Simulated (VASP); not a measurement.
Wanted: the native input for a VASP 6.6.1 run.

```yaml
Task: single point
Functional: PBE
Potentials_or_basis: VASP PAW PBE potentials, release 64 (Pr_3, Br), 4f in core
Cutoff: 500 eV
k_mesh: 4 × 4 × 4
Occupations: gaussian, width 0.1 eV
Spin: no spin polarisation
Dipole_correction: no
Mended: yes
Further_INCAR_settings: ALGO = Normal; EDIFF = 1e-06; NBANDS = 32
```

The structure of Pr3Br2 lies in POSCAR:

```
Pr3Br2
1.0
    5.6503111676      0.0000000000      0.0000000000
    0.0000000000      5.6503111676      0.0000000000
    0.0000000000      0.0000000000      5.6503111676
Pr Br
3 2
Direct
    0.0000000000      0.5000000000      0.5000000000
    0.5000000000      0.0000000000      0.5000000000
    0.5000000000      0.5000000000      0.0000000000
    0.0000000000      0.0000000000      0.0000000000
    0.5000000000      0.5000000000      0.5000000000
```

The cell was built from a structure type or drawn by symmetry, and may not be a known phase.

These files were run (other wordings do the same):

INCAR

```
ALGO = Normal
EDIFF = 1E-6
ENCUT = 500
GGA = PE
GGA_COMPAT = False
ISIF = 2
ISMEAR = 0
LASPH = True
LCHARG = False
LMAXMIX = 6
LREAL = False
LWAVE = False
NBANDS = 32
NELM = 200
PREC = Accurate
SIGMA = 0.1
```

KPOINTS

```
k-points
0
Gamma
  4 4 4
```

Potentials or basis: VASP PAW PBE potentials, release 64 (Pr_3, Br), 4f in core.

Launch:

```sh
$ cat potpaw_PBE.64/Pr_3/POTCAR potpaw_PBE.64/Br/POTCAR > POTCAR
$ mpirun -np 1 vasp_std > vasp.out
```

Results of the run:

The pressure is 0.2 GPa and the band gap on the k mesh is zero (an odd number of electrons rules out a gap without spin polarisation).

Caveat: spin-orbit coupling is left out, which moves the levels of the heavy elements; the 4f electrons are frozen in the core, so they carry no moment and show no levels; an odd number of electrons without spin polarisation forces a metal; a magnetic or distorted state may lie lower; the run has no spin polarisation.

Wall time 62 s on 1 thread of Intel(R) Xeon(R) Platinum 8488C (Sapphire Rapids), on a shared host, peak memory 0.27 GiB.
